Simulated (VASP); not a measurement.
Write the native input for VASP 6.6.1 that does the following.

```yaml
Task: single point
Functional: PBE
Potentials_or_basis: VASP PAW PBE potentials, release 64 (Mg, O)
Cutoff: 520 eV
k_mesh: 8 × 8 × 8
Occupations: gaussian, width 0.05 eV
Spin: no spin polarisation
Dipole_correction: no
Further_INCAR_settings: ALGO = Normal; EDIFF = 1e-06; NBANDS = 26
```

The structure of MgO lies in POSCAR:

```
MgO
1.0
    3.5213164963      0.0000000000      0.0000000000
    1.7606582482     -3.0495495405     -4.2393824239
    1.7606582481      3.0495495406     -4.2393824239
Mg O
4 4
Direct
    0.8805898109      0.4527435224      0.7860768558
    0.3805898109      0.9527435224      0.2860768558
    0.1305898109      0.5360768558      0.2027435224
    0.6305898109      0.0360768558      0.7027435224
    0.6165081971      0.7168251362      0.0501584696
    0.1165081971      0.2168251362      0.5501584696
    0.3665081971      0.3001584696      0.9668251362
    0.8665081971      0.8001584696      0.4668251362
```

This cell differs from its parent crystal: atoms displaced along a vibrational mode.

One way to write it, as run:

INCAR

```
SYSTEM = MgO
  PREC = Accurate
  ENCUT = 520
  EDIFF = 1E-6
  ISMEAR = 0
  SIGMA = 0.05
  LREAL = .FALSE.
  LASPH = .TRUE.
  NELM = 60
  ALGO = Normal
  ISIF = 2
  LWAVE = .FALSE.
  LCHARG = .FALSE.
  GGA = PE
  NBANDS = 26
```

KPOINTS

```
regular mesh
0
G
  8 8 8
  0 0 0
```

Potentials or basis: VASP PAW PBE potentials, release 64 (Mg, O).

Command:

```bash
$ cat potpaw_PBE.64/Mg/POTCAR potpaw_PBE.64/O/POTCAR > POTCAR
$ mpirun -np 1 vasp_std > vasp.out
```

Results of the run:

```
Pressure               : 0.4 GPa
Largest force          : 0.576 eV/Å
Band gap on the k mesh : 3.28 eV
```

Caveat: the cell differs from its parent crystal (atoms displaced along a vibrational mode).

Wall time 110 s on 1 thread of Intel(R) Xeon(R) 6975P-C (Granite Rapids), on a shared host, peak memory 0.33 GiB.
